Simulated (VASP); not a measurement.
# Fe (Im-3m) in VASP: further runs

Runs on Fe. Level: r2SCAN. Tasks: single point, relaxation of cell and atoms.

Program: VASP 6.6.1. These are calculated values, not measurements. Logs are shortened: lines on timing, memory, paths and dates and some standing lists are left out, and cuts for length are marked.

### Step 1. The cell of the first run

It takes space group Im-3m (No. 229, cubic). The conventional cell has a = 2.801 Å, b = 2.801 Å, c = 2.801 Å, α = 90.00°, β = 90.00°, γ = 90.00°. Fe (site symmetry m-3m) has 14 Fe at 2.43 to 2.80 Å within 3.2 Å.

### Step 2. Single point, r2SCAN (volume scaled by 1.08)

The input, POSCAR:

```
Fe
1.0
   -1.4004865365      1.4004865365      1.4004865365
    1.4004865365     -1.4004865365      1.4004865365
    1.4004865365      1.4004865365     -1.4004865365
Fe
1
Direct
    0.0000000000      0.0000000000      0.0000000000
```

The input, INCAR.step1:

```
SYSTEM = Fe
ALGO = Normal
EDIFF = 1E-4
ENCUT = 520
GGA = PE
ISMEAR = -1
LASPH = .True.
LCHARG = .False.
LREAL = .False.
LWAVE = .True.
NBANDS = 10
NELM = 80
PREC = Accurate
SIGMA = 0.1
```

The input, INCAR.step2:

```
SYSTEM = Fe
ALGO = Normal
EDIFF = 1E-6
ENCUT = 520
ISIF = 2
ISMEAR = -1
ISTART = 1
LASPH = .True.
LCHARG = .True.
LELF = .True.
LMIXTAU = .True.
LREAL = .False.
LVHAR = .True.
LWAVE = .False.
METAGGA = R2SCAN
NBANDS = 10
NELM = 80
PREC = Accurate
SIGMA = 0.1
```

The input, KPOINTS:

```
k-points
0
Gamma
  26 26 26
  0 0 0
```

Potentials or basis: VASP PAW PBE potentials, release 64 (Fe).

Launch:

```console
$ cat potpaw_PBE.64/Fe/POTCAR > POTCAR
$ cp INCAR.step1 INCAR
$ mpirun -np 1 vasp_std > vasp.out
$ cp INCAR.step2 INCAR
$ mpirun -np 1 vasp_std > vasp.out
```

OUTCAR:

```text
SYSTEM = Fe
   EDIFF = 1E-6
   ENCUT = 520
   ISIF = 2
   ISMEAR = -1
   ISTART = 1
   LASPH = .True.
   LREAL = .False.
   METAGGA = R2SCAN
   NELM = 80
   PREC = Accurate

 ion  position               nearest neighbor table
   1  0.000  0.000  0.000-

  LATTYP: Found a body centered cubic cell.
 ALAT       =     2.8009730730

  Lattice vectors:

 A1 = (  -1.4004865365,   1.4004865365,   1.4004865365)
 A2 = (   1.4004865365,  -1.4004865365,   1.4004865365)
 A3 = (   1.4004865365,   1.4004865365,  -1.4004865365)

Analysis of symmetry for initial positions (statically):
=====================================================================
 Subroutine PRICEL returns:
 Original cell was already a primitive cell.

 Routine SETGRP: Setting up the symmetry group for a
 body centered cubic supercell.

 Subroutine GETGRP returns: Found 48 space group operations
 (whereof 48 operations were pure point group operations)
 out of a pool of 48 trial point group operations.

The static configuration has the point symmetry O_h .

Analysis of symmetry for dynamics (positions and initial velocities):
=====================================================================
 Subroutine PRICEL returns:
 Original cell was already a primitive cell.

 Routine SETGRP: Setting up the symmetry group for a
 body centered cubic supercell.

 Subroutine GETGRP returns: Found 48 space group operations
 (whereof 48 operations were pure point group operations)
 out of a pool of 48 trial point group operations.

The dynamic configuration has the point symmetry O_h .

 Subroutine INISYM returns: Found 48 space group operations
 (whereof 48 operations are pure point group operations),
 and found     1 'primitive' translations

----------------------------------------------------------------------------------------

                                     Primitive cell

  volume of cell :      10.9874

  direct lattice vectors                    reciprocal lattice vectors
    -1.400486537  1.400486537  1.400486537     0.000000000  0.357018784  0.357018784
     1.400486537 -1.400486537  1.400486537     0.357018784  0.000000000  0.357018784
     1.400486537  1.400486537 -1.400486537     0.357018784  0.357018784  0.000000000

  length of vectors
     2.425713837  2.425713837  2.425713837     0.504900806  0.504900806  0.504900806

  position of ions in fractional coordinates (direct lattice)
     0.000000000  0.000000000  0.000000000

  ion indices of the primitive-cell ions
   primitive index   ion index
                 1           1

----------------------------------------------------------------------------------------

 KPOINTS: k-points

Automatic generation of k-mesh.
 Grid dimensions read from file:
 generate k-points for:   26   26   26

 Generating k-lattice:

  Cartesian coordinates                     Fractional coordinates (reciprocal lattice)
     0.000000000  0.013731492  0.013731492     0.038461538  0.000000000  0.000000000
     0.013731492  0.000000000  0.013731492     0.000000000  0.038461538  0.000000000
     0.013731492  0.013731492  0.000000000     0.000000000  0.000000000  0.038461538

  Length of vectors
     0.019419262  0.019419262  0.019419262

  Shift w.r.t. Gamma in fractional coordinates (k-lattice)
     0.000000000  0.000000000  0.000000000

 Subroutine IBZKPT returns following result:
 ===========================================

 Found    511 irreducible k-points:

 Following reciprocal coordinates:
            Coordinates               Weight
  0.000000  0.000000  0.000000      1.000000
  0.038462  0.000000  0.000000     12.000000
  0.076923  0.000000  0.000000     12.000000
  0.115385  0.000000  0.000000     12.000000
  0.153846  0.000000  0.000000     12.000000
  0.192308  0.000000  0.000000     12.000000
[... 16 lines left out ...]
  0.346154  0.038462  0.000000     48.000000
  0.384615  0.038462  0.000000     48.000000
 [... further k-points ...]
   k-points           NKPTS =    511   k-points in BZ     NKDIM =    511   number of bands    NBANDS=     10
   number of dos      NEDOS =    301   number of ions     NIONS =      1
   total plane-waves  NPLWV =   5832
   dimension x,y,z NGX =    18 NGY =   18 NGZ =   18
   dimension x,y,z NGXF=    36 NGYF=   36 NGZF=   36
   ions per type =               1
   NGX,Y,Z   is equivalent  to a cutoff of  12.34, 12.34, 12.34 a.u.
   NGXF,Y,Z  is equivalent  to a cutoff of  24.67, 24.67, 24.67 a.u.
 SYSTEM =  Fe
   PREC   = accura    normal or accurate (medium, high low for compatibility)
   ISTART =      1    job   : 0-new  1-cont  2-samecut
   ICHARG =      0    charge: 1-file 2-atom 10-const
   ISPIN  =      1    spin polarized calculation?
   LNONCOLLINEAR =      F non collinear calculations
   LSORBIT =      F    spin-orbit coupling
   LASPH  =      T    aspherical Exc in radial PAW
   ENCUT  =  520.0 eV  38.22 Ry    6.18 a.u.   4.51  4.51  4.51*2*pi/ulx,y,z
   NELM   =     80;   NELMIN=  2; NELMDL=  0     # of ELM steps
   EDIFF  = 0.1E-05   stopping-criterion for ELM
   LREAL  =      F    real-space projection
   EDIFFG = 0.1E-04   stopping-criterion for IOM
   NSW    =      0    number of steps for IOM
   IBRION =     -1    ionic relax: 0-MD 1-quasi-New 2-CG
   NFREE  =      0    steps in history (QN), initial steepest desc. (CG)
   ISIF   =      2    stress and relaxation
   ISYM   =      2    0-nonsym 1-usesym 2-fastsym
   POTIM  = 0.5000    time-step for ionic-motion
   TEBEG  =    0.0;   TEEND  =   0.0 temperature during run
   PSTRESS=    0.0 pullay stress
   NELECT =       8.0000    total number of electrons
   NUPDOWN=      -1.0000    fix difference up-down
   EMIN   =  10.00;   EMAX   =-10.00  energy-range for DOS
   EFERMI =   0.00;   METHOD = LEGACY
   ISMEAR =    -1;   SIGMA  =   0.10  broadening in eV -4-tet -1-fermi 0-gaus
   EFERMI_NEDOS =   21; number of points for ismear=-14 and -15
   IALGO  =     38    algorithm
   IMIX   =      4    mixing-type and parameters
     AMIX     =   0.40;   BMIX     =  1.00
     AMIX_MAG =   1.60;   BMIX_MAG =  1.00
  volume/ion in A,a.u.               =      10.99        74.15
  Fermi-wavevector in a.u.,A,eV,Ry     =   1.472785  2.783159 29.512321  2.169094
  Thomas-Fermi vector in A             =   2.587757
   LORBIT       =      0    0 simple, 1 ext, 2 COOP (PROOUT), +10 PAW based schemes
   METAGGA = R2SCAN    functional components
   LHFCALC =     F    Hartree Fock is set to
   AEXX    =    0.0000 exact exchange contribution
   IVDW    =     0    specifies the selected vdW correction
   LEPSILON=     F    determine dielectric tensor
   LRPA    =     F    only Hartree local field effects (RPA)
 non-spin polarized calculation
  energy-cutoff  :      520.00
  volume of cell :       10.99
 maximum number of plane-waves:       321
   NGX =  9   NGY =  9   NGZ =  9

 number of electron       8.0000006 magnetization

 Free energy of the ion-electron system (eV)
  ---------------------------------------------------
  ext. energy  EPLUGINS =         0.00000000
  ---------------------------------------------------
  free energy    TOTEN  =       -13.29731245 eV

  energy without entropy =      -13.19319363  energy(sigma->0) =      -13.24525304

 E-fermi :   6.1099     XC(G=0): -14.5219

 val. band max:        6.1070891915   @ k =  -0.3077   0.3077   0.3077
 cond. band min:       6.1102191756   @ k =   0.3462   0.1923   0.0385
 fundamental gap:      0.0031299842
 Fermi energy:         6.1099479602

 k-point     1 :       0.0000    0.0000    0.0000
  band No.  band energies     occupation
      1      -3.0103      2.00000
      2       4.2991      2.00000
      3       4.2991      2.00000
      4       4.2991      2.00000
      5       6.1252      0.92400
      6       6.1252      0.92399
      7      32.4851      0.00000
      8      32.4851      0.00000
      9      32.4851      0.00000
     10      38.0261      0.00000

 k-point     2 :       0.0385    0.0000    0.0000
  band No.  band energies     occupation
      1      -2.9442      2.00000
      2       4.2792      2.00000
      3       4.2970      2.00000
      4       4.3360      2.00000
      5       6.1039      1.03048
      6       6.1267      0.91647
      7      32.0323      0.00000
      8      32.3966      0.00000
      9      32.4401      0.00000
     10      37.8040      0.00000

 k-point     3 :       0.0769    0.0000    0.0000
  band No.  band energies     occupation
      1      -2.7477      2.00000
      2       4.2211      2.00000
      3       4.2885      2.00000
      4       4.4454      2.00000
      5       6.0457      1.31045
      6       6.1315      0.89254
      7      30.8961      0.00000
      8      32.1023      0.00000
      9      32.3169      0.00000
     10      37.4438      0.00000

 k-point     4 :       0.1154    0.0000    0.0000
  band No.  band energies     occupation
      1      -2.4263      2.00000
      2       4.1290      2.00000
      3       4.2671      2.00000
      4       4.6235      2.00000
      5       5.9674      1.61251
      6       6.1402      0.84980
      7      29.3860      0.00000
      8      31.5654      0.00000
      9      32.1427      0.00000
     10      36.8680      0.00000
[... 222 lines left out ...]
 k-point    22 :       0.3077    0.0385   -0.0000
  band No.  band energies     occupation
      1       0.6249      2.00000
      2       3.3590      2.00000
      3       4.2793      2.00000
      4       5.9057      1.77044
      5       6.2929      0.27651
      6       6.4548      0.06165
      7      19.5120      0.00000
      8      26.8123      0.00000
      9      29.7897      0.00000
     10      31.7228      0.00000

 k-point    23 :       0.3462    0.0385    0.0000
  band No.  band energies     occupation
      1       0.9805      2.00000
      2       3.2402      2.00000
      3       4.6671      2.00000
      4       5.9697      1.60513
      5       6.3356      0.18956
      6       6.8021      0.00197
      7      17.8710      0.00000
      8      26.2488      0.00000
      9      29.0495      0.00000
     10      31.5653      0.00000

 k-point    24 :       0.3846    0.0385    0.0000
  band No.  band energies     occupation
      1       1.1707      2.00000
      2       3.1459      2.00000
      3       5.1939      1.99979
      4       6.0277      1.38933
      5       6.3919      0.11256
      6       7.1149      0.00009
      7      16.4181      0.00000
      8      25.8100      0.00000
      9      28.4535      0.00000
     10      31.4583      0.00000

 [... further k-points ...]
[... 5 lines left out ...]
  --------------------------------------------------------------------------------------
  -------------------------------------------------------------------------------------
  Total       -1.2591165     -1.2591165     -1.2591165      0.0000000      0.0000000     -0.0000000
  in kB     -183.6029629   -183.6029629   -183.6029629      0.0000000      0.0000000     -0.0000000
  external PRESSURE =    -183.6029629 kB  Pullay stress =       0.0000000 kB

 VOLUME and BASIS-vectors are now :
 -----------------------------------------------------------------------------
  energy-cutoff  :      520.00
  volume of cell :       10.99
      direct lattice vectors                 reciprocal lattice vectors
    -1.400486537  1.400486537  1.400486537     0.000000000  0.357018784  0.357018784
     1.400486537 -1.400486537  1.400486537     0.357018784  0.000000000  0.357018784
     1.400486537  1.400486537 -1.400486537     0.357018784  0.357018784  0.000000000

 POSITION                                       TOTAL-FORCE (eV/Angst)
 -----------------------------------------------------------------------------------
      0.00000      0.00000      0.00000        -0.000000      0.000000     -0.000000
 -----------------------------------------------------------------------------------
    total drift:                                0.000000     -0.000000      0.000000

  FREE ENERGIE OF THE ION-ELECTRON SYSTEM (eV)
  ---------------------------------------------------
  free  energy   TOTEN  =       -13.2973124511 eV

  energy  without entropy=      -13.1931936301  energy(sigma->0) =      -13.24525304
```

Run time: 1.9 min. Hardware: 1 thread of AMD EPYC 9R45 (Zen 5), shared host; peak memory 0.14 GiB.

Results:

```
Free energy            : -13.2973 eV
Pressure               : -18.4 GPa
Band gap on the k mesh : zero (band 4 reaches 7.01 eV, above the bottom of band 5 at 5.07 eV)
```

Caveat: the PAW data sets were made with another functional, which shifts forces and pressure a little; the run has no spin polarisation.

### Step 3. Single point, r2SCAN (volume scaled by 1.12)

The input, POSCAR:

```
Fe
1.0
   -1.4175673240      1.4175673240      1.4175673240
    1.4175673240     -1.4175673240      1.4175673240
    1.4175673240      1.4175673240     -1.4175673240
Fe
1
Direct
    0.0000000000      0.0000000000      0.0000000000
```

The input, INCAR.step1:

```
SYSTEM = Fe
PREC     = Accurate       ! precision mode
ENCUT    = 520            ! plane-wave cutoff, eV
ISMEAR   = -1             ! smearing method
SIGMA    = 0.1            ! smearing width, eV
LREAL    = .False.        ! projectors in reciprocal space
LASPH    = .True.         ! aspherical terms in the spheres
NELM     = 60             ! most SCF steps
NBANDS   = 10             ! bands
GGA      = PE             ! functional
ALGO     = Normal         ! electronic algorithm
EDIFF    = 1E-4           ! SCF threshold, eV
LWAVE    = .True.         ! write WAVECAR
LCHARG   = .False.        ! write CHGCAR
```

The input, INCAR.step2:

```
SYSTEM = Fe
PREC     = Accurate       ! precision mode
ENCUT    = 520            ! plane-wave cutoff, eV
EDIFF    = 1E-7           ! SCF threshold, eV
ISMEAR   = -1             ! smearing method
SIGMA    = 0.1            ! smearing width, eV
LREAL    = .False.        ! projectors in reciprocal space
LASPH    = .True.         ! aspherical terms in the spheres
NELM     = 60             ! most SCF steps
ALGO     = Normal         ! electronic algorithm
ISIF     = 2              ! what is computed and relaxed
LWAVE    = .False.        ! write WAVECAR
LCHARG   = .False.        ! write CHGCAR
METAGGA  = R2SCAN         ! meta-GGA
LMIXTAU  = .True.       
NBANDS   = 10             ! bands
ISTART   = 1
```

The input, KPOINTS:

```
regular mesh
0
Gamma
  26 26 26
  0 0 0
```

Potentials or basis: VASP PAW PBE potentials, release 64 (Fe).

Launch:

```console
$ cat potpaw_PBE.64/Fe/POTCAR > POTCAR
$ cp INCAR.step1 INCAR
$ mpirun -np 1 vasp_std > vasp.out
$ cp INCAR.step2 INCAR
$ mpirun -np 1 vasp_std > vasp.out
```

Run time: 2.8 min. Hardware: 1 thread of AMD EPYC 9R45 (Zen 5), shared host; peak memory 0.14 GiB.

It converged, with:

```yaml
Free_energy: -13.2418 eV
Pressure: -25.1 GPa
Band_gap_on_the_k_mesh: zero (band 4 reaches 6.57 eV, above the bottom of band 5 at 4.74 eV)
```

Levels at points of the mesh, in eV from the Fermi level:
| k point | band 1 | band 2 | band 3 | band 4 | band 5 | band 6 | band 7 | band 8 |
| --- | --- | --- | --- | --- | --- | --- | --- | --- |
| (0.00, 0.00, 0.00) | -8.90 | -1.72 | -1.72 | -1.72 | 0.02 | 0.02 | 26.00 | 26.00 |
| (0.50, 0.00, 0.00) | -4.65 | -2.92 | -0.05 | 0.24 | 0.36 | 1.13 | 8.06 | 19.16 |
| (0.50, 0.50, 0.50) | -4.27 | -4.27 | 0.84 | 0.84 | 0.84 | 10.42 | 10.42 | 10.42 |

Caveat: the PAW data sets were made with another functional, which shifts forces and pressure a little; the run has no spin polarisation.

(Continued in part 2 of 2.)
